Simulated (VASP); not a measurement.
# MnSe (Pm-3m) in VASP: further runs, part 2 of 2

VASP 6.6.1. The steps go on from the part before.

## (3) Single point, LDA+U, collinear spin, ferromagnetic start

File INCAR:

```
ALGO = Normal
EDIFF = 1E-6
ENCUT = 500
GGA_COMPAT = False
ISIF = 2
ISMEAR = 0
ISPIN = 2
LASPH = True
LCHARG = True
LDAU = True
LDAUJ = 0 0
LDAUL = 2 -1
LDAUPRINT = 1
LDAUTYPE = 2
LDAUU = 1 0
LELF = True
LMAXMIX = 4
LORBIT = 11
LREAL = False
LVHAR = True
LWAVE = False
MAGMOM = 5.09 0.48
NBANDS = 20
NELM = 200
NUPDOWN = 5.5
PREC = Accurate
SIGMA = 0.05
```

File KPOINTS:

```
k-points
0
Gamma
  6 6 6
```

File POSCAR:

```
MnSe
1.0
    3.3674493900      0.0000000000      0.0000000000
    0.0000000000      3.3674493900      0.0000000000
    0.0000000000      0.0000000000      3.3674493900
Mn Se
1 1
Direct
    0.0000000000      0.0000000000      0.0000000000
    0.5000000000      0.5000000000      0.5000000000
```

Potentials or basis: VASP PAW LDA potentials, release 64 (Mn_pv, Se).

The run is started by

```bash
cat potpaw_LDA.64/Mn_pv/POTCAR potpaw_LDA.64/Se/POTCAR > POTCAR
mpirun -np 1 vasp_std > vasp.out
```

OUTCAR:

```text
EDIFF = 1E-6
   ENCUT = 500
   ISIF = 2
   ISMEAR = 0
   ISPIN = 2
   LASPH = True
   LORBIT = 11
   LREAL = False
   NELM = 200
   NUPDOWN = 5.5
   PREC = Accurate

 ion  position               nearest neighbor table
   1  0.000  0.000  0.000-   2 2.92   2 2.92   2 2.92   2 2.92   2 2.92   2 2.92   2 2.92   2 2.92

   2  0.500  0.500  0.500-   1 2.92   1 2.92   1 2.92   1 2.92   1 2.92   1 2.92   1 2.92   1 2.92

  LATTYP: Found a simple cubic cell.
 ALAT       =     3.3674493900

  Lattice vectors:

 A1 = (   3.3674493900,   0.0000000000,   0.0000000000)
 A2 = (   0.0000000000,   3.3674493900,   0.0000000000)
 A3 = (   0.0000000000,   0.0000000000,   3.3674493900)

Analysis of symmetry for initial positions (statically):
=====================================================================
 Subroutine PRICEL returns:
 Original cell was already a primitive cell.

 Routine SETGRP: Setting up the symmetry group for a
 simple cubic supercell.

 Subroutine GETGRP returns: Found 48 space group operations
 (whereof 48 operations were pure point group operations)
 out of a pool of 48 trial point group operations.

The static configuration has the point symmetry O_h .

Analysis of symmetry for dynamics (positions and initial velocities):
=====================================================================
 Subroutine PRICEL returns:
 Original cell was already a primitive cell.

 Routine SETGRP: Setting up the symmetry group for a
 simple cubic supercell.

 Subroutine GETGRP returns: Found 48 space group operations
 (whereof 48 operations were pure point group operations)
 out of a pool of 48 trial point group operations.

The dynamic configuration has the point symmetry O_h .

Analysis of structural, dynamic, and magnetic symmetry:
=====================================================================
 Subroutine PRICEL returns:
 Original cell was already a primitive cell.

[... 182 lines left out ...]
  ext. energy  EPLUGINS =         0.00000000
  ---------------------------------------------------
  free energy    TOTEN  =       -12.24444924 eV

  energy without entropy =      -12.24032278  energy(sigma->0) =      -12.24238601

 E-fermi :   5.0945     XC(G=0): -10.9936

 val. band max:        7.3312702532   @ k =   0.5000   0.5000   0.5000
 cond. band min:       5.0960191443   @ k =   0.3333   0.1667   0.0000
 fundamental gap:     -2.2352511089
 Fermi energy:         7.3464134077

 spin component 1

 k-point     1 :       0.0000    0.0000    0.0000
  band No.  band energies     occupation
      1     -44.3569      1.00000
      2     -44.3569      1.00000
      3     -44.3569      1.00000
      4      -8.6036      1.00000
      5       1.7788      1.00000
      6       1.7788      1.00000
[... 436 lines left out ...]
      6       0.2821      1.00000
[... 12 lines left out ...]
     19      24.6509      0.00000
     20      26.3808      0.00000
 Fermi energy:         5.0944939187

 spin component 2

 k-point     1 :       0.0000    0.0000    0.0000
  band No.  band energies     occupation
      1     -39.9843      1.00000
      2     -39.9843      1.00000
      3     -39.9843      1.00000
      4      -8.0873      1.00000
      5       5.1737      0.01258
      6       5.1737      0.01258
[... 449 lines left out ...]
     19      25.4897      0.00000
     20      26.7829      0.00000

------------------------ aborting loop because EDIFF is reached ----------------------------------------

  FORCE on cell =-STRESS in cart. coord.  units (eV):
  Direction    XX          YY          ZZ          XY          YZ          ZX
  --------------------------------------------------------------------------------------
  -------------------------------------------------------------------------------------
  Total       -0.2622683     -0.2622683     -0.2622683     -0.0000000     -0.0000000      0.0000000
  in kB      -11.0040668    -11.0040668    -11.0040668     -0.0000000     -0.0000000      0.0000000
  external PRESSURE =     -11.0040668 kB  Pullay stress =       0.0000000 kB

 VOLUME and BASIS-vectors are now :
 -----------------------------------------------------------------------------
  energy-cutoff  :      500.00
  volume of cell :       38.19
      direct lattice vectors                 reciprocal lattice vectors
     3.367449390  0.000000000  0.000000000     0.296960662  0.000000000  0.000000000
     0.000000000  3.367449390  0.000000000     0.000000000  0.296960662  0.000000000
     0.000000000  0.000000000  3.367449390     0.000000000  0.000000000  0.296960662

 POSITION                                       TOTAL-FORCE (eV/Angst)
 -----------------------------------------------------------------------------------
      0.00000      0.00000      0.00000         0.000000      0.000000      0.000000
      1.68372      1.68372      1.68372         0.000000      0.000000      0.000000
 -----------------------------------------------------------------------------------
    total drift:                               -0.000000      0.000000     -0.000000

  FREE ENERGIE OF THE ION-ELECTRON SYSTEM (eV)
  ---------------------------------------------------
  free  energy   TOTEN  =       -12.2444492390 eV

  energy  without entropy=      -12.2403227810  energy(sigma->0) =      -12.24238601

 total charge

# of ion       s       p       d       tot
------------------------------------------
    1        0.255   6.135   4.883  11.274
    2        1.484   2.301   0.040   3.825
--------------------------------------------------
tot          1.739   8.437   4.924  15.099

 magnetization (x)

# of ion       s       p       d       tot
------------------------------------------
    1        0.094   0.043   4.365   4.502
    2        0.025   0.319   0.022   0.366
--------------------------------------------------
tot          0.119   0.362   4.387   4.868
```

OSZICAR:

```text
N       E                     dE             d eps       ncg     rms          rms(c)
DAV:   1     0.151544882921E+03    0.15154E+03   -0.99227E+03  1608   0.934E+02
DAV:   2    -0.570248478123E+01   -0.15725E+03   -0.15067E+03  1644   0.277E+02
DAV:   3    -0.129421416559E+02   -0.72397E+01   -0.71522E+01  1860   0.645E+01
DAV:   4    -0.130183414298E+02   -0.76200E-01   -0.76174E-01  1808   0.665E+00
DAV:   5    -0.130192517563E+02   -0.91033E-03   -0.91030E-03  1824   0.755E-01    0.921E+00
DAV:   6    -0.121089059661E+02    0.91035E+00   -0.37021E+00  1784   0.231E+01    0.854E+00
DAV:   7    -0.122384942839E+02   -0.12959E+00   -0.34682E-01  1748   0.575E+00    0.481E+00
DAV:   8    -0.122483974992E+02   -0.99032E-02   -0.39977E-02  1828   0.178E+00    0.230E+00
DAV:   9    -0.122427423000E+02    0.56552E-02   -0.63377E-03  1728   0.961E-01    0.361E-01
DAV:  10    -0.122442178130E+02   -0.14755E-02   -0.98331E-04  1808   0.311E-01    0.148E-01
DAV:  11    -0.122444397339E+02   -0.22192E-03   -0.18825E-04  1816   0.940E-02    0.461E-02
DAV:  12    -0.122444461388E+02   -0.64049E-05   -0.10550E-05  1776   0.235E-02    0.255E-02
DAV:  13    -0.122444483203E+02   -0.21815E-05   -0.53850E-06  1892   0.313E-02    0.155E-02
DAV:  14    -0.122444492390E+02   -0.91875E-06   -0.97711E-07  1060   0.963E-03
   1 F= -.12244449E+02 E0= -.12242386E+02  d E =-.412646E-02  mag=     5.5000
```

It took 26 s on 1 thread of Intel Xeon (Emerald Rapids), shared host; peak memory 0.16 GiB.

What came out:

| Quantity | Value |
| --- | --- |
| Free energy | -12.2444 eV |
| Pressure | -1.1 GPa |
| Net moment | 5.50 μB per cell |
| Site moments | Mn +4.50; Se +0.37 μB |
| Valence electrons inside the program's atomic spheres | Mn 11.27; Se 3.83 |

Eigenvalues of the final occupation matrices:
| site | spin | trace | eigenvalues |
| --- | --- | --- | --- |
| site 1 d | 1 | 4.64 | 0.92 0.92 0.93 0.93 0.93 |
| site 1 d | 2 | 0.26 | 0.02 0.02 0.07 0.07 0.07 |

Caveat: the total moment is fixed, so each spin has its own Fermi level and the state may be an excited one; a cell with one magnetic atom can't hold antiferromagnetic order, which such compounds often take.

## (4) Single point, LDA+U, collinear spin, ferromagnetic start

File INCAR:

```
ALGO     = Normal         # electronic algorithm
EDIFF    = 1E-6           # SCF threshold, eV
ENCUT    = 500            # plane-wave cutoff, eV
GGA      = CA             # functional
GGA_COMPAT= False        
ISIF     = 2              # what is computed and relaxed
ISMEAR   = 0              # smearing method
ISPIN    = 2              # spin polarisation
LASPH    = True           # aspherical terms in the spheres
LCHARG   = True           # write CHGCAR
LDAU     = True           # DFT+U
LDAUJ    = 0 0          
LDAUL    = 2 -1           # shell
LDAUPRINT= 1            
LDAUTYPE = 2            
LDAUU    = 1 0            # U, eV
LELF     = True           # ELF
LMAXMIX  = 4              # l up to which the mixer works
LORBIT   = 11             # projections on sites
LREAL    = False          # projectors in reciprocal space
LVHAR    = True         
LWAVE    = False          # write WAVECAR
MAGMOM   = 4.63 -0.03     # initial moments
NBANDS   = 20             # bands
NELM     = 200            # most SCF steps
PREC     = Accurate       # precision mode
SIGMA    = 0.05           # smearing width, eV
```

KPOINTS is that of step 3.

POSCAR is that of step 3.

Potentials or basis: VASP PAW LDA potentials, release 64 (Mn_pv, Se).

The run is started by

```bash
cat potpaw_LDA.64/Mn_pv/POTCAR potpaw_LDA.64/Se/POTCAR > POTCAR
mpirun -np 1 vasp_std > vasp.out
```

OUTCAR:

```text
EDIFF = 1E-6
   ENCUT = 500
   GGA = CA
   ISIF = 2
   ISMEAR = 0
   ISPIN = 2
   LASPH = True
   LORBIT = 11
   LREAL = False
   NELM = 200
   PREC = Accurate

 ion  position               nearest neighbor table
   1  0.000  0.000  0.000-   2 2.92   2 2.92   2 2.92   2 2.92   2 2.92   2 2.92   2 2.92   2 2.92

   2  0.500  0.500  0.500-   1 2.92   1 2.92   1 2.92   1 2.92   1 2.92   1 2.92   1 2.92   1 2.92

  LATTYP: Found a simple cubic cell.
 ALAT       =     3.3674493900

  Lattice vectors:

 A1 = (   3.3674493900,   0.0000000000,   0.0000000000)
[... 1165 lines left out ...]

 VOLUME and BASIS-vectors are now :
 -----------------------------------------------------------------------------
  energy-cutoff  :      500.00
  volume of cell :       38.19
      direct lattice vectors                 reciprocal lattice vectors
     3.367449390  0.000000000  0.000000000     0.296960662  0.000000000  0.000000000
     0.000000000  3.367449390  0.000000000     0.000000000  0.296960662  0.000000000
     0.000000000  0.000000000  3.367449390     0.000000000  0.000000000  0.296960662

 POSITION                                       TOTAL-FORCE (eV/Angst)
 -----------------------------------------------------------------------------------
      0.00000      0.00000      0.00000         0.000000      0.000000      0.000000
      1.68372      1.68372      1.68372         0.000000      0.000000      0.000000
 -----------------------------------------------------------------------------------
    total drift:                               -0.000000      0.000000     -0.000000

  FREE ENERGIE OF THE ION-ELECTRON SYSTEM (eV)
  ---------------------------------------------------
  free  energy   TOTEN  =       -12.8252945145 eV

  energy  without entropy=      -12.8240717277  energy(sigma->0) =      -12.82468312

 total charge

# of ion       s       p       d       tot
------------------------------------------
    1        0.204   6.123   4.991  11.318
    2        1.489   2.264   0.038   3.790
--------------------------------------------------
tot          1.693   8.388   5.028  15.109

 magnetization (x)

# of ion       s       p       d       tot
------------------------------------------
    1        0.012   0.022   4.042   4.075
    2        0.018  -0.049   0.003  -0.027
--------------------------------------------------
tot          0.030  -0.026   4.045   4.049
```

OSZICAR:

```text
N       E                     dE             d eps       ncg     rms          rms(c)
DAV:   1     0.147020916894E+03    0.14702E+03   -0.98061E+03  1608   0.927E+02
DAV:   2    -0.652444608670E+01   -0.15355E+03   -0.14481E+03  1648   0.272E+02
DAV:   3    -0.136901181577E+02   -0.71657E+01   -0.70139E+01  1852   0.640E+01
DAV:   4    -0.137661426695E+02   -0.76025E-01   -0.75994E-01  1808   0.666E+00
DAV:   5    -0.137670548235E+02   -0.91215E-03   -0.91213E-03  1820   0.756E-01    0.916E+00
DAV:   6    -0.132988697551E+02    0.46819E+00   -0.60510E+00  1740   0.290E+01    0.111E+01
DAV:   7    -0.128304504176E+02    0.46842E+00   -0.15022E+00  1772   0.181E+01    0.470E+00
DAV:   8    -0.128334145578E+02   -0.29641E-02   -0.66619E-02  1804   0.205E+00    0.261E+00
DAV:   9    -0.128168664906E+02    0.16548E-01   -0.21804E-02  1744   0.170E+00    0.128E+00
DAV:  10    -0.128236676862E+02   -0.68012E-02   -0.83706E-03  1740   0.807E-01    0.701E-01
DAV:  11    -0.128251586760E+02   -0.14910E-02   -0.18317E-03  1820   0.489E-01    0.192E-01
DAV:  12    -0.128252788601E+02   -0.12018E-03   -0.61554E-04  1876   0.194E-01    0.587E-02
DAV:  13    -0.128252909611E+02   -0.12101E-04   -0.73542E-05  1772   0.448E-02    0.334E-02
DAV:  14    -0.128252941596E+02   -0.31986E-05   -0.30560E-06  1676   0.168E-02    0.139E-02
DAV:  15    -0.128252945145E+02   -0.35488E-06   -0.83490E-07  1084   0.650E-03
   1 F= -.12825295E+02 E0= -.12824683E+02  d E =-.122279E-02  mag=     4.2680
```

stdout:

```text
POSCAR found type information on POSCAR MnSe
 POSCAR found :  2 types and       2 ions
 scaLAPACK will be used
 LDA part: xc-table for (Slater(with rela. corr.)+CA(PZ))
 , standard interpolation
 POSCAR, INCAR and KPOINTS ok, starting setup
 FFT: planning ... GRIDC
 FFT: planning ... GRID_SOFT
 FFT: planning ... GRID
 WAVECAR not read
 entering main loop
```

It took 44 s on 1 thread of Intel Xeon (Emerald Rapids), shared host; peak memory 0.15 GiB.

What came out:

```yaml
Free_energy: -12.8253 eV
Pressure: -9.7 GPa
Net_moment: 4.27 μB per cell
Site_moments: Mn +4.08; Se -0.03 μB
Valence_electrons_inside_the_program's_atomic_spheres: Mn 11.32; Se 3.79
```

Levels at points of the mesh, in eV from the Fermi level:
Spin up:
| k point | band 8 | band 9 | band 10 | band 11 | band 12 | band 13 | band 14 | band 15 | band 16 | band 17 |
| --- | --- | --- | --- | --- | --- | --- | --- | --- | --- | --- |
| (0.00, 0.00, 0.00) | -2.91 | -2.91 | -1.48 | -1.48 | -1.48 | 0.01 | 6.25 | 6.25 | 12.40 | 12.40 |
| (0.50, 0.00, 0.00) | -3.64 | -2.86 | -2.45 | 0.57 | 0.57 | 3.38 | 5.93 | 6.75 | 7.16 | 7.16 |
| (0.50, 0.50, 0.00) | -3.21 | -3.21 | -2.92 | -2.55 | 0.06 | 0.13 | 8.13 | 8.13 | 8.54 | 11.21 |
| (0.50, 0.50, 0.50) | -2.53 | -2.53 | -0.73 | -0.73 | -0.73 | 1.39 | 1.39 | 1.39 | 4.17 | 18.57 |
Spin down:
```tsv
k point	band 3	band 4	band 5	band 6	band 7	band 8	band 9	band 10	band 11	band 12
(0.00, 0.00, 0.00)	-45.93	-14.64	-1.37	-1.37	-1.37	-0.47	-0.47	0.87	1.37	1.37
(0.50, 0.00, 0.00)	-45.93	-13.59	-6.79	-1.56	-1.56	0.06	1.47	1.71	2.72	2.72
(0.50, 0.50, 0.00)	-45.93	-12.82	-5.10	-5.10	-1.21	0.13	0.80	0.80	1.03	1.80
(0.50, 0.50, 0.50)	-45.94	-11.96	-4.63	-4.63	-4.63	1.83	1.83	2.03	2.03	2.03
```

Eigenvalues of the final occupation matrices:
| site | spin | trace | eigenvalues |
| --- | --- | --- | --- |
| site 1 d | 1 | 4.53 | 0.90 0.90 0.91 0.91 0.91 |
| site 1 d | 2 | 0.48 | 0.08 0.08 0.08 0.12 0.12 |

Caveat: the cell stands under tension; a cell with one magnetic atom can't hold antiferromagnetic order, which such compounds often take. The state reached can hang on the start; a lower one may exist.

## (5) Summary

```csv
fixed moment (μB),pressure (GPa),moment (μB)
1.25,-23.7,1.25
5.5,-1.1,5.50
-,-9.7,4.27
```

Alike in all rows: task single point; level LDA+U; potentials or basis VASP PAW LDA potentials, release 64 (Mn_pv, Se); spin collinear, ferromagnetic start; Mn d U = 1.0 eV; cell as given; k mesh 6 × 6 × 6; cutoff (eV) 500; smearing gaussian 0.05 eV.

Caveats: a cell with one magnetic atom can't hold antiferromagnetic order, which such compounds often take; the cell stands under tension (at least some runs); the total moment is fixed, so each spin has its own Fermi level and the state may be an excited one (at least some runs).

Total energies depend on the potentials used, so only differences within one code and one set of settings carry meaning.
